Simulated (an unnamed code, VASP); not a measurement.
**ZnS: VASP beside the unnamed code**

INCAR

```
PREC     = Accurate       # precision mode
ENCUT    = 520            # plane-wave cutoff, eV
EDIFF    = 1E-6           # SCF threshold, eV
ISMEAR   = 0              # smearing method
SIGMA    = 0.05           # smearing width, eV
LREAL    = F              # projectors in reciprocal space
LASPH    = T              # aspherical terms in the spheres
NELM     = 60             # most SCF steps
ALGO     = Normal         # electronic algorithm
ISIF     = 2              # what is computed and relaxed
LWAVE    = F              # write WAVECAR
LCHARG   = F              # write CHGCAR
GGA      = PE             # functional
NBANDS   = 46             # bands
```

The input KPOINTS:

```
regular mesh
0
Gamma
  9 9 4
```

POSCAR

```
ZnS
1.0
    3.8541098545      0.0000000000      0.0000000000
   -1.9270549272      3.3377570430      0.0000000000
    0.0000000000      0.0000000000     11.8718145847
Zn S
4 4
Direct
    0.0000000000      0.0000000000      0.0000492057
    0.0000000000      0.0000000000      0.5000492057
    0.3333333333      0.6666666667      0.2500242903
    0.6666666667      0.3333333333      0.7500242903
    0.0000000000      0.0000000000      0.1872905901
    0.0000000000      0.0000000000      0.6872905901
    0.3333333333      0.6666666667      0.4376359138
    0.6666666667      0.3333333333      0.9376359138
```

Input for the unnamed code:

```yaml
crystal:
  lattice:
    - [3.8541098545, 0.0, 0.0]
    - [-1.9270549272, 3.337757043, 0.0]
    - [0.0, 0.0, 11.8718145847]
  atoms:
    - { symbol: Zn, position: [0.0, 0.0, 4.92057e-05] }
    - { symbol: Zn, position: [0.0, 0.0, 0.5000492057] }
    - { symbol: Zn, position: [0.3333333333, 0.6666666667, 0.2500242903] }
    - { symbol: Zn, position: [0.6666666667, 0.3333333333, 0.7500242903] }
    - { symbol: S, position: [0.0, 0.0, 0.1872905901] }
    - { symbol: S, position: [0.0, 0.0, 0.6872905901] }
    - { symbol: S, position: [0.3333333333, 0.6666666667, 0.4376359138] }
    - { symbol: S, position: [0.6666666667, 0.3333333333, 0.9376359138] }
basis:
  ecutwfc: 520.0
kpoints:
  mp_grid: { grid: [9, 9, 4] }
hamiltonian:
  xc: pbe
scf:
  occupations: { method: gaussian, width: 0.05 }
output:
  forces: true
  stress: true
  eigenvalues: true
```

Alike in both runs: task single point; functional PBE; k mesh 9 × 9 × 4; occupations gaussian, width 0.05 eV; no spin polarisation.

|  | VASP | unnamed code |
| --- | --- | --- |
| version | VASP 6.6.1 | unnamed code |
| potentials or method | VASP PAW PBE potentials, release 64 (Zn, S) | scalar-relativistic, plane waves, PAW |
| plane-wave cutoff (eV) | 520 | 520 |
| valence electrons in the cell | 72 | 72 |

VASP gave:

```
gap on the k mesh at the Fermi level (eV)                     : 2.21
least direct gap on the mesh (eV)                             : 2.21
pressure (GPa)                                                : 5.1
traceless stress, the component that is largest in VASP (GPa) : 6.98
rms of the force components (eV/Å)                            : 0.344
```

Problem. Estimate the unnamed code's values.

Solution. gap on the k mesh at the Fermi level (eV): 2.21; least direct gap on the mesh (eV): 2.21; pressure (GPa): 4.9; traceless stress, the component that is largest in VASP (GPa): 6.94; rms of the force components (eV/Å): 0.341.

Atom by atom the forces differ by 0.003 eV/Å (rms over components). The functional is the same, so the differences come from potentials, cutoffs and numerics.

Time and hardware:

- unnamed code: 12 s of wall time on 2 threads of an Arm Neoverse V2, started by `dft run input.yaml --threads 2 --pin off --max-ram 4096MiB --backend cpu --events-out ev --progress --plain --runs-dir out`.

Each run was timed once on a shared host, so it is rough. A run may also have computed things that aren't shown. The unnamed code was a development build. These times show the scale of the cost.
